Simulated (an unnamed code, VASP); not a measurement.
One calculation of IrRu2, two programs

```
CELL_PARAMETERS angstrom
2.70595 0.00000 0.00000
-1.35298 2.34342 0.00000
0.00000 0.00000 13.28289
ATOMIC_POSITIONS crystal
Ru 0.66667 0.33333 0.33085
Ru 0.66667 0.33333 0.83085
Ru 0.33333 0.66667 0.16915
Ru 0.33333 0.66667 0.66915
Ir 0.00000 0.00000 0.00000
Ir 0.00000 0.00000 0.50000
```

Alike in both runs: task single point; functional PBE; k mesh 12 × 12 × 2; occupations gaussian, width 0.2 eV; no spin polarisation.

```csv
,VASP,unnamed code
version,VASP 6.6.1,unnamed code
potentials or method,"VASP PAW PBE potentials, release 64 (Ru_pv, Ir)","scalar-relativistic, plane waves, PAW"
plane-wave cutoff (eV),520,420
valence electrons in the cell,74,98
```

```tsv
	VASP	unnamed code	unnamed code less VASP
gap on the k mesh at the Fermi level (eV)	none	none	-
pressure (GPa)	0.4	0.3	-0.10
traceless stress, the component that is largest in VASP (GPa)	-0.37	-0.36	+0.010
rms of the force components (eV/Å)	0.005	0.004	-0.0018
```

Atom by atom the forces differ by 0.009 eV/Å (rms over components). A gap of «none» marks a metal or a gap that the smearing closes. The functional is the same, so the differences come from potentials, cutoffs and numerics. VASP's potentials hold 74 valence electrons a cell and the unnamed code's 98, so a difference there can come from the potentials and not from the codes.

Neither program's run includes spin-orbit coupling.

Run times:

|  | VASP | unnamed code |
| --- | --- | --- |
| wall time | not given | 3.9 s |
| run on | 1 core | 1 thread |
| processor | Intel Xeon 8259CL | Intel Xeon Gold 6455B (Sapphire Rapids) |
| launch command | `mpirun -np 1 vasp_std > vasp.out` | `dft run input.yaml --threads 1 --pin off --max-ram 2560MiB --backend cpu --events-out ev --progress --plain --runs-dir out` |

Each run was timed once on a host shared with other jobs, which can slow it. A time includes anything else that the run computed. The unnamed code was a development build.
